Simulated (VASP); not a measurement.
Runs of VASP 6.6.1 on PtSe2. The structure is that of space group P-3m1 (No. 164), or close to it. The cells are those of the table. 

```tsv
cell	gap on the mesh (eV)	pressure (GPa)	largest force (eV/Å)
a = 3.812, b = 3.812, c = 4.733 Å, angles 90.0, 90.0, 120.0°, 3 atoms	none	-1.2	0.06
a = 4.051, b = 4.051, c = 4.191 Å, angles 90.0, 90.0, 120.0°, 3 atoms	none	-6.3	-
a = 3.446, b = 3.446, c = 5.793 Å, angles 90.0, 90.0, 120.0°, 3 atoms	none	(a)	0.62
a = 3.700, b = 3.700, c = 5.024 Å, angles 90.0, 90.0, 120.0°, 3 atoms	none	1.5	0.07
```

Alike in all rows: task single point; level PBEsol; potentials or basis VASP PAW PBE potentials, release 64 (Pt, Se); no spin polarisation; k mesh 18 × 18 × 12; cutoff (eV) 520; smearing gaussian 0.15 eV.

Q: Estimate the missing entries.

A: (a) 6.1.

Caveats: the PAW data sets were made with another functional, which shifts forces and pressure a little; spin-orbit coupling is left out, which moves the levels of the heavy elements; the stress differs along the axes, from -11 to 3 GPa (at least some runs); the stress differs along the axes, from -3 to 11 GPa (at least some runs).

A k mesh can miss the band edges, and the runs leave out spin-orbit coupling on Pt, Se.

A gap of «none» marks levels without a gap at the run's occupations.

Timing: 4 timed runs behind this (PBEsol single point; inputs of 3 atoms) needed 2.8 to 4.3 min of wall time each, on one MPI rank of Intel Xeon Platinum 8488C (Sapphire Rapids). Launch command: `mpirun -np 1 vasp_std > vasp.out`. The hosts were shared with other jobs.
